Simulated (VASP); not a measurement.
Wanted: the native input for a VASP 6.6.1 run.

```yaml
Task: single point
Functional: PBE
Potentials_or_basis: VASP PAW PBE potentials, release 64 (Ba_sv, Y_sv)
Cutoff: 520 eV
k_mesh: 4 × 4 × 4
Occupations: gaussian, width 0.1 eV
Spin: no spin polarisation
Dipole_correction: no
Further_INCAR_settings: ALGO = Normal; EDIFF = 1e-06; NBANDS = 18
```

The structure of BaY lies in POSCAR:

```
BaY
1.0
    4.4214198774      0.0000000000      0.0000000000
    0.0000000000      4.4214198774      0.0000000000
    0.0000000000      0.0000000000      4.4214198774
Ba Y
1 1
Direct
    0.0000000000      0.0000000000      0.0000000000
    0.5000000000      0.5000000000      0.5000000000
```

One way to write it, as run:

INCAR

```
SYSTEM = BaY
  PREC = Accurate
  ENCUT = 520
  EDIFF = 1E-6
  ISMEAR = 0
  SIGMA = 0.1
  LREAL = .FALSE.
  LASPH = .TRUE.
  NELM = 100
  ALGO = Normal
  ISIF = 2
  LWAVE = .FALSE.
  LCHARG = .FALSE.
  GGA = PE
  NBANDS = 18
```

KPOINTS

```
Automatic mesh
0
G
  4 4 4
  0 0 0
```

Potentials or basis: VASP PAW PBE potentials, release 64 (Ba_sv, Y_sv).

The run is started by

```console
$ cat potpaw_PBE.64/Ba_sv/POTCAR potpaw_PBE.64/Y_sv/POTCAR > POTCAR
$ mpirun -np 1 vasp_std > vasp.out
```

Results of the run:

| Item | Value |
| --- | --- |
| Pressure | 0.5 GPa |
| Band gap on the k mesh | zero (an odd number of electrons rules out a gap without spin polarisation) |

Caveat: spin-orbit coupling is left out, which moves the levels of the heavy elements.

It took 9 s on 1 thread of Intel(R) Xeon(R) 6975P-C (Granite Rapids), on a shared host, peak memory 0.21 GiB.
